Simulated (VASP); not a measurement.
Write the native input for VASP 6.6.1 that does the following.

- Task: single point
- Functional: PBE
- Potentials or basis: VASP PAW PBE potentials, release 64 (Na_pv, F)
- Cutoff: 600 eV
- k mesh: 6 × 6 × 6
- Occupations: gaussian, width 0.01 eV
- Spin: no spin polarisation
- Dipole correction: no
- Further INCAR settings: ALGO = Normal; EDIFF = 1e-06; NBANDS = 14

The structure of NaF lies in POSCAR:

```
NaF
1.0
    0.0000000000      2.4553235110      2.6561067367
    2.4553235110      0.0000000000      2.6561067367
    2.4553235110      2.4553235110      0.0000000000
Na F
1 1
Direct
    0.0000000000      0.0000000000      0.0000000000
    0.2500000000      0.2500000000      0.2500000000
```

This cell differs from its parent crystal: epitaxial xy strain -3.0%.

The input as run:

INCAR

```
SYSTEM = NaF
PREC = Accurate
ENCUT = 600
EDIFF = 1E-6
ISMEAR = 0
SIGMA = 0.01
LREAL = .FALSE.
LASPH = .TRUE.
NELM = 120
ALGO = Normal
ISIF = 2
LWAVE = .FALSE.
LCHARG = .TRUE.
GGA = PE
LELF = .TRUE.
LVHAR = .TRUE.
NBANDS = 14
GGA_COMPAT = .FALSE.
```

KPOINTS

```
regular mesh
0
G
  6 6 6
  0 0 0
```

Potentials or basis: VASP PAW PBE potentials, release 64 (Na_pv, F).

The run is started by

```sh
$ cat potpaw_PBE.64/Na_pv/POTCAR potpaw_PBE.64/F/POTCAR > POTCAR
$ mpirun -np 1 vasp_std > vasp.out
```

Results of the run:

```yaml
Pressure: 2.3 GPa
Band_gap_on_the_k_mesh: 5.61 eV (least direct gap 5.62 eV)
```

Caveat: the cell differs from its parent crystal (epitaxial xy strain -3.0%); the structure was generated, so it needn't be the stable form of NaF.

Wall time 30 s on 1 thread of Intel Xeon 8259CL (shared host), peak memory 0.16 GiB.
